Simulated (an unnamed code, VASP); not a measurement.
Au in VASP and in the unnamed code

Contents of INCAR:

```
PREC = Accurate ; ENCUT = 520
EDIFF = 1E-7 ; ISMEAR = 0
SIGMA = 0.15 ; LREAL = F
LASPH = T ; NELM = 80
ALGO = Fast ; ISIF = 2
LWAVE = F ; LCHARG = T
GGA = CA ; LELF = T
LVHAR = T ; NBANDS = 18
```

File KPOINTS:

```
regular mesh
0
Gamma
  22 22 12
```

POSCAR

```
Au
1.0
    1.4898736278     -2.6982146394      0.0000000000
    1.4898736278      2.6982146394      0.0000000000
    0.0000000000      0.0000000000      4.3907248288
Au
2
Direct
    0.6653279700      0.3346720300      0.2500000000
    0.3346720300      0.6653279700      0.7500000000
```

Input for the unnamed code:

```yaml
crystal:
  lattice:
    - [1.4898736278, -2.6982146394, 0.0]
    - [1.4898736278, 2.6982146394, 0.0]
    - [0.0, 0.0, 4.3907248288]
  atoms:
    - { symbol: Au, position: [0.66532797, 0.33467203, 0.25] }
    - { symbol: Au, position: [0.33467203, 0.66532797, 0.75] }
basis:
  ecutwfc: 420
kpoints:
  mp_grid: { grid: [22, 22, 12] }
hamiltonian:
  xc: lda
scf:
  occupations: { method: gaussian, width: 0.15 }
output:
  forces: true
  stress: true
  eigenvalues: true
```

Alike in both runs: task single point; functional LDA; k mesh 22 × 22 × 12; occupations gaussian, width 0.15 eV; no spin polarisation.

|  | VASP | unnamed code |
| --- | --- | --- |
| version | VASP 6.6.1 | unnamed code |
| potentials or method | VASP PAW LDA potentials, release 64 (Au) | scalar-relativistic, plane waves, PAW |
| plane-wave cutoff (eV) | 520 | 420 |
| valence electrons in the cell | 22 | 38 |

|  | VASP | unnamed code | unnamed code less VASP |
| --- | --- | --- | --- |
| gap on the k mesh at the Fermi level (eV) | none | none | - |
| pressure (GPa) | -6.5 | -6.9 | -0.41 |
| traceless stress, the component that is largest in VASP (GPa) | 5.63 | 5.46 | -0.173 |
| rms of the force components (eV/Å) | 0.050 | 0.049 | -0.0013 |

LDA's correlation is that of Perdew and Zunger in VASP and of Perdew and Wang (1992) in the unnamed code. Atom by atom the forces differ by 0.001 eV/Å (rms over components). A gap of «none» marks a metal or a gap that the smearing closes. VASP's potentials hold 22 valence electrons a cell and the unnamed code's 38, so a difference there can come from the potentials and not from the codes.

Neither program's run includes spin-orbit coupling.
